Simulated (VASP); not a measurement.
Here is a VASP 6.6.1 calculation.

File INCAR:

```
SYSTEM = I
PREC = Accurate ; ENCUT = 500
EDIFF = 1E-6 ; ISMEAR = -1
SIGMA = 0.1 ; LREAL = .False.
LASPH = .True. ; NELM = 120
ALGO = Normal ; ISIF = 2
LWAVE = .False. ; LCHARG = .False.
GGA = PS ; NBANDS = 10
GGA_COMPAT = .False.
```

The input KPOINTS:

```
regular mesh
0
Gamma
  4 4 4
  0 0 0
```

Contents of POSCAR:

```
I
1.0
    3.1877289300      1.8404361500      2.6221107200
   -3.1877289300      1.8404361500      2.6221107200
    0.0000000000     -3.6808723100      2.6221107200
I
1
Direct
    0.0010502000      0.0010502000      0.0010502000
```

Potentials or basis: VASP PAW PBE potentials, release 64 (I).

Run with:

```sh
$ cat potpaw_PBE.64/I/POTCAR > POTCAR
$ mpirun -np 1 vasp_std > vasp.out
```

Problem. Predict the pressure.

Solution. -1.7 GPa.

Problem. Estimate the band gap on the k mesh.

Solution. Zero (an odd number of electrons rules out a gap without spin polarisation).

Caveat: the PAW data sets were made with another functional, which shifts forces and pressure a little; spin-orbit coupling is left out, which moves the levels of the heavy elements; an odd number of electrons without spin polarisation forces a metal; a magnetic or distorted state may lie lower.

Run time: the PBEsol single point behind this needed 17 s of wall time on one MPI rank of Intel Xeon 8259CL. The host was shared with other jobs, which can slow a run.
